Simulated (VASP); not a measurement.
# SnO2 in VASP: further runs

Runs on SnO2. Level: PBE+D3(BJ). Tasks: single point.

Everything below comes from runs of VASP 6.6.1. Logs are shortened: lines on timing, memory, paths and dates and some standing lists are left out, and cuts for length are marked.

## Step 1: The cell of the first run

The cell holds a slab with vacuum, 6 atoms: a = 3.090 Å, b = 3.090 Å, c = 22.421 Å, α = 90.00°, β = 90.00°, γ = 120.00°.

## Step 2: Single point, PBE+D3(BJ) (layers slid over each other)

The input, INCAR:

```
SYSTEM = SnO2
PREC = Accurate ; ENCUT = 520
EDIFF = 1E-6 ; ISMEAR = 0
SIGMA = 0.05 ; LREAL = .FALSE.
LASPH = .TRUE. ; NELM = 120
ALGO = Normal ; ISIF = 2
LWAVE = .FALSE. ; LCHARG = .TRUE.
LDIPOL = .TRUE. ; IDIPOL = 3
DIPOL = 0.5 0.5 0.367 ; GGA = PE
IVDW = 12 ; LELF = .TRUE.
LVHAR = .TRUE. ; LVACPOTAV = .TRUE.
NBANDS = 35 ; GGA_COMPAT = .FALSE.
NELMDL = -8
```

The input, KPOINTS:

```
regular mesh
0
G
  9 9 1
  0 0 0
```

The input, POSCAR:

```
SnO2
1.0
    3.0899079912      0.0000000000      0.0000000000
   -1.5449539956      2.6759388157      0.0000000000
    0.0000000000      0.0000000000     22.4214622720
Sn O
2 4
Direct
    0.0000000000      0.0000000000      0.2555750155
    0.6666666667      1.5000000000      0.4790542460
    0.3333333333      0.6666666667      0.3104494725
    0.3333333333      0.6666666667      0.2007005585
    0.3333333333      0.8333333333      0.5339287031
    0.3333333333      0.8333333333      0.4241797890
```

Potentials or basis: VASP PAW PBE potentials, release 64 (Sn_d, O).

Command:

```sh
$ cat potpaw_PBE.64/Sn_d/POTCAR potpaw_PBE.64/O/POTCAR > POTCAR
$ mpirun -np 1 vasp_std > vasp.out
```

OUTCAR:

```text
SYSTEM = SnO2
   PREC = Accurate
   ENCUT = 520
   EDIFF = 1E-6
   ISMEAR = 0
   LREAL = .FALSE.
   LASPH = .TRUE.
   NELM = 120
   ISIF = 2
   GGA = PE
   IVDW = 12
   NELMDL = -8
 IVDW          = 12

 ion  position               nearest neighbor table
   1  0.000  0.000  0.256-   3 2.17   4 2.17   3 2.17   4 2.17   3 2.17   4 2.17
   2  0.667  0.500  0.479-   6 2.17   6 2.17   6 2.17   5 2.17   5 2.17   5 2.17
   3  0.333  0.667  0.310-   1 2.17   1 2.17   1 2.17
   4  0.333  0.667  0.201-   1 2.17   1 2.17   1 2.17
   5  0.333  0.833  0.534-   2 2.17   2 2.17   2 2.17
   6  0.333  0.833  0.424-   2 2.17   2 2.17   2 2.17

  LATTYP: Found a hexagonal cell.
 ALAT       =     3.0899079912
 C/A-ratio  =     7.2563527250

  Lattice vectors:

 A1 = (   3.0899079912,   0.0000000000,   0.0000000000)
 A2 = (  -1.5449539956,   2.6759388157,   0.0000000000)
 A3 = (   0.0000000000,   0.0000000000,  22.4214622720)

Analysis of symmetry for initial positions (statically):
=====================================================================
 Subroutine PRICEL returns:
 Original cell was already a primitive cell.

 Routine SETGRP: Setting up the symmetry group for a
 hexagonal supercell.

 Subroutine GETGRP returns: Found  2 space group operations
 (whereof  1 operations were pure point group operations)
 out of a pool of 24 trial point group operations.

The static configuration has the point symmetry C_1 .
 The point group associated with its full space group is S_2 .

Analysis of symmetry for dynamics (positions and initial velocities):
=====================================================================
 Subroutine PRICEL returns:
 Original cell was already a primitive cell.

 Routine SETGRP: Setting up the symmetry group for a
 hexagonal supercell.

 Subroutine GETGRP returns: Found  2 space group operations
 (whereof  1 operations were pure point group operations)
 out of a pool of 24 trial point group operations.

The dynamic configuration has the point symmetry C_1 .
 The point group associated with its full space group is S_2 .

 Subroutine INISYM returns: Found  2 space group operations
 (whereof  1 operations are pure point group operations),
 and found     1 'primitive' translations

----------------------------------------------------------------------------------------

                                     Primitive cell

  volume of cell :     185.3897

  direct lattice vectors                    reciprocal lattice vectors
     3.089907991  0.000000000  0.000000000     0.323634232  0.186850311  0.000000000
    -1.544953996  2.675938816  0.000000000     0.000000000  0.373700622  0.000000000
     0.000000000  0.000000000 22.421462272     0.000000000  0.000000000  0.044600124

  length of vectors
     3.089907991  3.089907991 22.421462272     0.373700622  0.373700622  0.044600124

  position of ions in fractional coordinates (direct lattice)
     0.000000000  0.000000000  0.255575015
     0.666666667  0.500000000  0.479054246
     0.333333333  0.666666667  0.310449472
     0.333333333  0.666666667  0.200700559
     0.333333333  0.833333333  0.533928703
     0.333333333  0.833333333  0.424179789

  ion indices of the primitive-cell ions
   primitive index   ion index
                 1           1
                 2           2
                 3           3
                 4           4
                 5           5
                 6           6

----------------------------------------------------------------------------------------

 KPOINTS: regular mesh

Automatic generation of k-mesh.
 Grid dimensions read from file:
 generate k-points for:    9    9    1

 Generating k-lattice:

  Cartesian coordinates                     Fractional coordinates (reciprocal lattice)
     0.035959359  0.020761146  0.000000000     0.111111111  0.000000000  0.000000000
     0.000000000  0.041522291  0.000000000     0.000000000  0.111111111  0.000000000
     0.000000000  0.000000000  0.044600124     0.000000000  0.000000000  1.000000000

  Length of vectors
     0.041522291  0.041522291  0.044600124

  Shift w.r.t. Gamma in fractional coordinates (k-lattice)
     0.000000000  0.000000000  0.000000000

 Subroutine IBZKPT returns following result:
 ===========================================

 Found     41 irreducible k-points:

 Following reciprocal coordinates:
            Coordinates               Weight
  0.000000  0.000000  0.000000      1.000000
  0.111111  0.000000  0.000000      2.000000
  0.000000  0.111111  0.000000      2.000000
 -0.111111  0.111111  0.000000      2.000000
  0.222222 -0.000000  0.000000      2.000000
  0.000000  0.222222  0.000000      2.000000
[... 16 lines left out ...]
  0.333333  0.111111  0.000000      2.000000
 -0.111111  0.444444  0.000000      2.000000
 [... further k-points ...]
   k-points           NKPTS =     41   k-points in BZ     NKDIM =     41   number of bands    NBANDS=     35
   number of dos      NEDOS =    301   number of ions     NIONS =      6
   total plane-waves  NPLWV =  96768
   dimension x,y,z NGX =    24 NGY =   24 NGZ =  168
   dimension x,y,z NGXF=    48 NGYF=   48 NGZF=  336
   ions per type =               2   4
   NGX,Y,Z   is equivalent  to a cutoff of  12.91, 12.91, 12.46 a.u.
   NGXF,Y,Z  is equivalent  to a cutoff of  25.83, 25.83, 24.91 a.u.
 SYSTEM =  SnO2
   PREC   = accura    normal or accurate (medium, high low for compatibility)
   ISTART =      0    job   : 0-new  1-cont  2-samecut
   ICHARG =      2    charge: 1-file 2-atom 10-const
   ISPIN  =      1    spin polarized calculation?
   LNONCOLLINEAR =      F non collinear calculations
   LSORBIT =      F    spin-orbit coupling
   LASPH  =      T    aspherical Exc in radial PAW
   ENCUT  =  520.0 eV  38.22 Ry    6.18 a.u.   5.75  5.75 41.69*2*pi/ulx,y,z
   NELM   =    120;   NELMIN=  2; NELMDL= -8     # of ELM steps
   EDIFF  = 0.1E-05   stopping-criterion for ELM
   LREAL  =      F    real-space projection
   EDIFFG = 0.1E-04   stopping-criterion for IOM
   NSW    =      0    number of steps for IOM
   IBRION =     -1    ionic relax: 0-MD 1-quasi-New 2-CG
   NFREE  =      0    steps in history (QN), initial steepest desc. (CG)
   ISIF   =      2    stress and relaxation
   ISYM   =      2    0-nonsym 1-usesym 2-fastsym
   POTIM  = 0.5000    time-step for ionic-motion
   TEBEG  =    0.0;   TEEND  =   0.0 temperature during run
   PSTRESS=    0.0 pullay stress
   NELECT =      52.0000    total number of electrons
   NUPDOWN=      -1.0000    fix difference up-down
   EMIN   =  10.00;   EMAX   =-10.00  energy-range for DOS
   EFERMI =   0.00;   METHOD = LEGACY
   ISMEAR =     0;   SIGMA  =   0.05  broadening in eV -4-tet -1-fermi 0-gaus
   EFERMI_NEDOS =   21; number of points for ismear=-14 and -15
   IALGO  =     38    algorithm
   IMIX   =      4    mixing-type and parameters
     AMIX     =   0.40;   BMIX     =  1.00
     AMIX_MAG =   1.60;   BMIX_MAG =  1.00
  volume/ion in A,a.u.               =      30.90       208.51
  Fermi-wavevector in a.u.,A,eV,Ry     =   1.071636  2.025099 15.624988  1.148404
  Thomas-Fermi vector in A             =   2.207382
   LORBIT       =      0    0 simple, 1 ext, 2 COOP (PROOUT), +10 PAW based schemes
   GGA     = PE    functional components
   LHFCALC =     F    Hartree Fock is set to
   AEXX    =    0.0000 exact exchange contribution
   IVDW    =    12    specifies the selected vdW correction
   LEPSILON=     F    determine dielectric tensor
   LRPA    =     F    only Hartree local field effects (RPA)
 non-spin polarized calculation
 Gauss-broadening in eV      SIGMA  =   0.05
  energy-cutoff  :      520.00
  volume of cell :      185.39
 maximum number of plane-waves:      5018
   NGX = 11   NGY = 11   NGZ = 83

 number of electron      52.0000018 magnetization

 dipolmoment           0.000000      0.000000     -0.000002 electrons x Angstroem

 Free energy of the ion-electron system (eV)
  ---------------------------------------------------
  ext. energy  EPLUGINS =         0.00000000
  ---------------------------------------------------
  free energy    TOTEN  =       -33.33560116 eV

  energy without entropy =      -33.33536072  energy(sigma->0) =      -33.33548094

 E-fermi :  -2.3584     XC(G=0):  -5.0139

 val. band max:       -2.4366060538   @ k =   0.3333   0.3333   0.0000
 cond. band min:      -2.3024327840   @ k =   0.0000   0.0000   0.0000
 fundamental gap:      0.1341732698
 Fermi energy:        -2.3584112259

 k-point     1 :       0.0000    0.0000    0.0000
  band No.  band energies     occupation
      1     -23.5288      2.00000
      2     -23.5288      2.00000
      3     -23.5287      2.00000
      4     -23.5287      2.00000
      5     -23.4675      2.00000
      6     -23.4672      2.00000
[... 27 lines left out ...]
     34       7.7045      0.00000
     35       8.3054      0.00000

 k-point     2 :       0.1111    0.0000    0.0000
  band No.  band energies     occupation
      1     -23.5981      2.00000
      2     -23.5970      2.00000
      3     -23.4897      2.00000
      4     -23.4897      2.00000
      5     -23.4091      2.00000
      6     -23.4091      2.00000
[... 27 lines left out ...]
     34       6.8476      0.00000
     35       6.8570      0.00000

 k-point     3 :       0.0000    0.1111    0.0000
  band No.  band energies     occupation
      1     -23.5983      2.00000
      2     -23.5972      2.00000
      3     -23.4897      2.00000
      4     -23.4896      2.00000
      5     -23.4090      2.00000
      6     -23.4090      2.00000
[... 27 lines left out ...]
     34       6.8486      0.00000
     35       6.8582      0.00000

 k-point     4 :      -0.1111    0.1111    0.0000
  band No.  band energies     occupation
      1     -23.5979      2.00000
      2     -23.5968      2.00000
      3     -23.4897      2.00000
      4     -23.4897      2.00000
      5     -23.4093      2.00000
      6     -23.4092      2.00000
[... 27 lines left out ...]
     34       6.8378      0.00000
     35       6.8661      0.00000

 k-point     5 :       0.2222   -0.0000    0.0000
  band No.  band energies     occupation
      1     -23.7207      2.00000
      2     -23.7183      2.00000
      3     -23.4671      2.00000
      4     -23.4630      2.00000
      5     -23.3893      2.00000
      6     -23.3893      2.00000
[... 638 lines left out ...]
 k-point    22 :       0.3333   -0.1111    0.0000
  band No.  band energies     occupation
      1     -23.7690      2.00000
      2     -23.7659      2.00000
      3     -23.5796      2.00000
      4     -23.5743      2.00000
      5     -23.3742      2.00000
      6     -23.3741      2.00000
[... 27 lines left out ...]
     34       7.1239      0.00000
     35       7.5632      0.00000

 k-point    23 :       0.3333    0.1111    0.0000
  band No.  band energies     occupation
      1     -23.8524      2.00000
      2     -23.8489      2.00000
      3     -23.7084      2.00000
      4     -23.7028      2.00000
      5     -23.2804      2.00000
      6     -23.2802      2.00000
[... 27 lines left out ...]
     34       7.5122      0.00000
     35       8.6377      0.00000

 k-point    24 :      -0.1111    0.4444    0.0000
  band No.  band energies     occupation
      1     -23.8525      2.00000
      2     -23.8490      2.00000
      3     -23.7080      2.00000
      4     -23.7031      2.00000
      5     -23.2806      2.00000
      6     -23.2803      2.00000
[... 27 lines left out ...]
     34       7.5265      0.00000
     35       8.6411      0.00000

 [... further k-points ...]

------------------------ aborting loop because EDIFF is reached ----------------------------------------

 Edisp (eV)   -0.92008

 E8    (eV) :    -0.3748

  FORCE on cell =-STRESS in cart. coord.  units (eV):
  Direction    XX          YY          ZZ          XY          YZ          ZX
  --------------------------------------------------------------------------------------
  -------------------------------------------------------------------------------------
  Total       0.30742     0.35585     1.13745    -0.04163     0.16997    -0.11441
  in kB       2.65676     3.07532     9.83006    -0.35978     1.46888    -0.98878
  external pressure =        5.19 kB  Pullay stress =        0.00 kB

 VOLUME and BASIS-vectors are now :
 -----------------------------------------------------------------------------
  energy-cutoff  :      520.00
  volume of cell :      185.39
      direct lattice vectors                 reciprocal lattice vectors
     3.089907991  0.000000000  0.000000000     0.323634232  0.186850311  0.000000000
    -1.544953996  2.675938816  0.000000000     0.000000000  0.373700622  0.000000000
     0.000000000  0.000000000 22.421462272     0.000000000  0.000000000  0.044600124

 POSITION                                       TOTAL-FORCE (eV/Angst)
 -----------------------------------------------------------------------------------
      0.00000      0.00000      5.73037         0.002972      0.000475     -0.078000
      1.28746      1.33797     10.74110        -0.002972     -0.000475      0.078000
     -0.00000      1.78396      6.96073         0.059869     -0.104192     -0.171285
     -0.00000      1.78396      4.50000        -0.007136      0.012527     -0.057213
     -0.25749      2.22995     11.97146         0.007136     -0.012527      0.057213
     -0.25749      2.22995      9.51073        -0.059869      0.104192      0.171285
 -----------------------------------------------------------------------------------
    total drift:                                0.000001      0.000000      0.000023

  FREE ENERGIE OF THE ION-ELECTRON SYSTEM (eV)
  ---------------------------------------------------
  free  energy   TOTEN  =       -34.2556832204 eV

  energy  without entropy=      -34.2554427780  energy(sigma->0) =      -34.25556300

 vacuum level on the upper side and lower side of the slab         5.728         5.728
```

Wall time 11 min (1 thread of Oxide Virtual Turin-like, shared host); peak memory 0.39 GiB.

What came out:

* Free energy: -34.2557 eV
* Largest force: 0.209 eV/Å
* Band gap on the k mesh: 0.13 eV (least direct gap 0.79 eV)
* Dispersion energy per atom: -0.153 eV

Forces on the atoms (eV/Å):
```
Sn   0.003  0.000 -0.078
Sn  -0.003  0.000  0.078
O    0.060 -0.104 -0.171
O   -0.007  0.013 -0.057
O    0.007 -0.013  0.057
O   -0.060  0.104  0.171
```

Caveat: the cell differs from its parent crystal (layers slid over each other); semilocal functionals underestimate gaps, and a narrow one can read as zero; spin-orbit coupling is left out, which moves the levels of the heavy elements.

## Step 3: Single point, PBE+D3(BJ) (layers slid over each other)

The input, INCAR:

```
PREC = Accurate
ENCUT = 520
EDIFF = 1E-6
ISMEAR = 0
SIGMA = 0.05
LREAL = False
LASPH = True
NELM = 120
ALGO = Normal
ISIF = 2
LWAVE = False
LCHARG = False
LDIPOL = True
IDIPOL = 3
DIPOL = 0.5 0.5 0.367
GGA = PE
IVDW = 12
NBANDS = 35
GGA_COMPAT = False
NELMDL = -8
```

The input, KPOINTS:

```
regular mesh
0
Gamma
  9 9 1
```

The input, POSCAR:

```
SnO2
1.0
    3.0899079912      0.0000000000      0.0000000000
   -1.5449539956      2.6759388157      0.0000000000
    0.0000000000      0.0000000000     22.4214622720
Sn O
2 4
Direct
    0.0000000000      0.0000000000      0.2555750155
    0.8333333333      2.0000000000      0.4790542460
    0.3333333333      0.6666666667      0.3104494725
    0.3333333333      0.6666666667      0.2007005585
    0.5000000000      1.3333333333      0.5339287031
    0.5000000000      1.3333333333      0.4241797890
```

Potentials or basis: VASP PAW PBE potentials, release 64 (Sn_d, O).

Command:

```sh
$ cat potpaw_PBE.64/Sn_d/POTCAR potpaw_PBE.64/O/POTCAR > POTCAR
$ mpirun -np 1 vasp_std > vasp.out
```

Wall time 9.9 min (1 thread of Oxide Virtual Turin-like, shared host); peak memory 0.38 GiB.

Results (log left out):

- Free energy: -34.3361 eV
- Largest force: 0.059 eV/Å
- Band gap on the k mesh: 0.35 eV (least direct gap 0.89 eV)
- Dispersion energy per atom: -0.153 eV

Forces in eV/Å, atoms in the order of the input:
```
Sn   0.007  0.002  0.022
Sn  -0.007 -0.002 -0.022
O   -0.050  0.031  0.001
O    0.006 -0.004 -0.055
O   -0.006  0.004  0.055
O    0.050 -0.031 -0.001
```

Levels at points of the mesh, in eV from the valence-band top:
```tsv
k point	band 23	band 24	band 25	band 26	band 27	band 28	band 29	band 30
(0.00, 0.00, 0.00)	-0.95	-0.94	-0.91	-0.53	0.35	0.89	5.53	5.89
```

Caveat: the cell differs from its parent crystal (layers slid over each other); semilocal functionals underestimate gaps, and a narrow one can read as zero; spin-orbit coupling is left out, which moves the levels of the heavy elements.

## Step 4: Single point, PBE+D3(BJ) (layers slid over each other)

The input, INCAR:

```
SYSTEM = SnO2
  PREC = Accurate
  ENCUT = 520
  EDIFF = 1E-6
  ISMEAR = 0
  SIGMA = 0.05
  LREAL = .False.
  LASPH = .True.
  NELM = 120
  ALGO = Normal
  ISIF = 2
  LWAVE = .False.
  LCHARG = .True.
  LDIPOL = .True.
  IDIPOL = 3
  DIPOL = 0.5 0.5 0.367
  GGA = PE
  IVDW = 12
  LELF = .True.
  LVHAR = .True.
  LVACPOTAV = .True.
  NBANDS = 35
  GGA_COMPAT = .False.
  NELMDL = -8
```

The input, KPOINTS:

```
regular mesh
0
Gamma
  9 9 1
  0 0 0
```

The input, POSCAR:

```
SnO2
1.0
    3.0899079912      0.0000000000      0.0000000000
   -1.5449539956      2.6759388157      0.0000000000
    0.0000000000      0.0000000000     22.4214622720
Sn O
2 4
Direct
    0.0000000000      0.0000000000      0.2555750155
    1.1666666667      1.6666666667      0.4790542460
    0.3333333333      0.6666666667      0.3104494725
    0.3333333333      0.6666666667      0.2007005585
    0.8333333333      1.0000000000      0.5339287031
    0.8333333333      1.0000000000      0.4241797890
```

Command:

```sh
$ cat potpaw_PBE.64/Sn_d/POTCAR potpaw_PBE.64/O/POTCAR > POTCAR
$ mpirun -np 1 vasp_std > vasp.out
```

Run time: 8.4 min. Hardware: 1 thread of Oxide Virtual Turin-like, shared host; peak memory 0.39 GiB.

The run converged. Its results:

- Free energy: -34.3446 eV
- Largest force: 0.060 eV/Å
- Band gap on the k mesh: 0.33 eV (least direct gap 0.89 eV)
- Dispersion energy per atom: -0.153 eV

Forces on the atoms (eV/Å):
```
Sn  -0.008  0.001  0.047
Sn   0.008 -0.001 -0.047
O   -0.051 -0.031 -0.007
O    0.006  0.004 -0.054
O   -0.006 -0.004  0.054
O    0.051  0.031  0.007
```

Levels at points of the mesh, in eV from the valence-band top:
| k point | band 23 | band 24 | band 25 | band 26 | band 27 | band 28 | band 29 | band 30 |
| --- | --- | --- | --- | --- | --- | --- | --- | --- |
| (0.00, 0.00, 0.00) | -0.97 | -0.96 | -0.93 | -0.55 | 0.33 | 0.88 | 5.55 | 5.87 |

Caveat: the cell differs from its parent crystal (layers slid over each other); semilocal functionals underestimate gaps, and a narrow one can read as zero; spin-orbit coupling is left out, which moves the levels of the heavy elements.

## Step 5: Overview

```tsv
cell	gap on the mesh (eV)	largest force (eV/Å)
as given, atomic positions A	0.13	0.21
as given, atomic positions B	0.35	0.06
as given, atomic positions C	0.33	0.06
```

Alike in all rows: task single point; level PBE+D3(BJ); potentials or basis VASP PAW PBE potentials, release 64 (Sn_d, O); no spin polarisation; k mesh 9 × 9 × 1; cutoff (eV) 520; smearing gaussian 0.05 eV.

Caveats: semilocal functionals underestimate gaps, and a narrow one can read as zero; spin-orbit coupling is left out, which moves the levels of the heavy elements.

Absolute energies hang on the potentials; compare differences alone.
